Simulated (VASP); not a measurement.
Al3InN4 (an interface model): single point with r2SCAN

System: Al3InN4 (an interface model).

```
Al In N
1.0
     3.11382    0.00000    0.00000
    -1.55691    2.69664    0.00000
     0.00000    0.00000   21.24775
Al In N
6 2 8
Direct
  0.66667 0.33333 0.11729
  0.66667 0.33333 0.35298
  0.66667 0.33333 0.58861
  0.33333 0.66667 0.23517
  0.33333 0.66667 0.47079
  0.33333 0.66667 0.70622
  0.66667 0.33333 0.84043
  0.33333 0.66667 0.98699
  0.33333 0.66667 0.08916
  0.33333 0.66667 0.32391
  0.33333 0.66667 0.55952
  0.33333 0.66667 0.79391
  0.66667 0.33333 0.20616
  0.66667 0.33333 0.44172
  0.66667 0.33333 0.67735
  0.66667 0.33333 0.94006
```

```json
{
 "Program": "VASP 6.6.1",
 "Task": "single point",
 "Functional": "r2SCAN",
 "Potentials or basis": "VASP PAW PBE potentials, release 64 (Al, In_d, N)",
 "Cutoff": "580 eV",
 "k mesh": "4 × 4 × 1",
 "Occupations": "fermi-dirac, width 0.05 eV",
 "Spin": "no spin polarisation",
 "Dipole correction": "no",
 "Further INCAR settings": "ALGO = Normal; EDIFF = 1e-06; NBANDS = 56"
}
```

```yaml
Pressure: 8.2 GPa
Largest_force: 0.177 eV/Å
Band_gap_on_the_k_mesh: 0.37 eV
```

Forces in eV/Å, atoms in the order of the input:
```
Al   0.000  0.000  0.067
Al   0.000  0.000  0.023
Al   0.000  0.000  0.021
Al   0.000  0.000  0.007
Al   0.000  0.000  0.003
Al   0.000  0.000  0.052
In   0.000  0.000 -0.053
In   0.000  0.000 -0.106
N    0.000  0.000  0.175
N    0.000  0.000 -0.014
N    0.000  0.000 -0.014
N    0.000  0.000 -0.177
N    0.000  0.000 -0.017
N    0.000  0.000 -0.009
N    0.000  0.000 -0.014
N    0.000  0.000  0.055
```

Stress tensor (GPa, compression positive):
```
12.63  0.00  0.00
 0.00 12.63  0.00
 0.00  0.00 -0.69
```

Levels at points of the mesh, in eV from the valence-band top:
```csv
k point,band 38,band 39,band 40,band 41,band 42,band 43,band 44,band 45,band 46,band 47
"(0.00, 0.00, 0.00)",-1.53,-0.78,-0.78,0.00,0.00,0.37,2.82,3.42,4.48,4.77
"(0.50, 0.00, 0.00)",-2.76,-2.65,-2.31,-2.11,-1.17,2.49,2.83,3.90,3.95,4.30
```

Run time: 7.3 min on 1 thread of Intel Xeon 8481C, on a shared host, peak memory 0.36 GiB.

Caveat: the k points lie up to 0.58 Å⁻¹ apart; semilocal functionals underestimate gaps, and a narrow one can read as zero; the PAW data sets were made with another functional, which shifts forces and pressure a little; spin-orbit coupling is left out, which moves the levels of the heavy elements.
